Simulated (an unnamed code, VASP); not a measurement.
## MoS2 in VASP and in the unnamed code

```xyz
3
Lattice="3.1944 0.0000 0.0000 -1.5972 2.7665 0.0000 0.0000 0.0000 6.9450" Properties=species:S:1:pos:R:3 pbc="T T T"
Mo    0.0000    0.0000    0.0000
S     1.5972    0.9222    5.3624
S     0.0000    1.8443    1.5826
```

Alike in both runs: functional PBE; k mesh 15 × 15 × 6; occupations gaussian, width 0.1 eV; no spin polarisation.

The unnamed code relaxed the structure, and its values are those at the end. VASP's run is a single point on that final structure, the one shown.

|  | VASP | unnamed code |
| --- | --- | --- |
| version | VASP 6.6.1 | unnamed code |
| potentials or method | VASP PAW PBE potentials, release 64 (Mo_sv, S) | scalar-relativistic, plane waves, PAW |
| plane-wave cutoff (eV) | 520 | 420 |
| valence electrons in the cell | 26 | 26 |

The unnamed code gave:

```
gap on the k mesh at the Fermi level (eV) : none
pressure (GPa)                            : 0.0
```

Question: Estimate VASP's values.

Answer: gap on the k mesh at the Fermi level (eV): none; pressure (GPa): -0.1.

A gap of «none» marks a metal or a gap that the smearing closes.

Run times:

|  | VASP | unnamed code |
| --- | --- | --- |
| wall time | not given | 92 s |
| run on | 1 core | 1 thread |
| processor | Intel Xeon 6975P-C (Granite Rapids) | not recorded |
| launch command | `mpirun -np 1 vasp_std > vasp.out` | `dft run input.yaml --threads 1 --pin off --max-ram 1331MiB --backend cpu --events-out ev --progress --plain --runs-dir out` |

Each run was timed once on a host shared with other jobs, which can slow it. The unnamed code's time covers its whole relaxation, of 6 steps. The unnamed code was a development build.
